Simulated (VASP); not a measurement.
**CdF2: single point with HSE06**

The system is CdF2.

```
Cd F
1.0
     0.00000    2.69400    2.69400
     2.69400    0.00000    2.69400
     2.69400    2.69400    0.00000
Cd F
1 2
Cartesian
  0.0000 0.0000 0.0000
  4.0410 4.0410 4.0410
  1.3470 1.3470 1.3470
```

| Property | Result |
| --- | --- |
| Program | VASP 6.6.1 |
| Task | single point |
| Functional | HSE06 |
| Potentials or basis | VASP PAW PBE potentials, release 64 (Cd, F) |
| Cutoff | 520 eV |
| k mesh | 5 × 5 × 5 |
| Occupations | fermi-dirac, width 0.05 eV |
| Spin | no spin polarisation |

```
Pressure               : 2.7 GPa
Band gap on the k mesh : 5.25 eV (least direct gap 5.74 eV)
```

Levels at points of the mesh, in eV from the valence-band top:
```tsv
k point	band 9	band 10	band 11	band 12	band 13	band 14	band 15	band 16	band 17	band 18
(0.00, 0.00, 0.00)	-0.92	-0.92	-0.49	-0.49	-0.49	5.25	15.07	15.07	15.07	19.93
```

Run time: 52 min on 1 thread of Oxide Virtual Turin-like Processor (shared host), peak memory 0.24 GiB.

Caveat: the PAW data sets were made with another functional, which shifts forces and pressure a little; an odd mesh through Γ misses points on the zone boundary, where band edges can lie.
